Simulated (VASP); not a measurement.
Pd, 2 atoms in the cell. Symmetry: Fd-3m, No. 227, cubic system. Conventional cell: a = 5.384 Å, b = 5.384 Å, c = 5.384 Å, α = 90.00°, β = 90.00°, γ = 90.00°. Pd (site symmetry -43m) has 4 Pd at 2.33 Å within 3.1 Å. This isn't the form of Pd at room conditions, which is fcc.

```yaml
Program: VASP 6.6.1
Task: single point
Functional: LDA
Potentials_or_basis: VASP PAW LDA potentials, release 64 (Pd)
Cutoff: 500 eV
k_mesh: 11 × 11 × 11
Occupations: fermi-dirac, width 0.1 eV
Spin: no spin polarisation
Dipole_correction: no
Further_INCAR_settings: ALGO = Normal; EDIFF = 1e-06; NBANDS = 17
```

Potentials or basis: VASP PAW LDA potentials, release 64 (Pd).

The run is started by

```console
$ cat potpaw_LDA.64/Pd/POTCAR > POTCAR
$ mpirun -np 1 vasp_std > vasp.out
```

Hardware: 1 thread of Intel Xeon 8481C, with other jobs on the host.

Task: Estimate the wall time of this run.

Result: Wall time 17 s on 1 thread of Intel Xeon 8481C, with other jobs on the host, peak memory 0.16 GiB. Counts: scf iterations 11, k points 56.
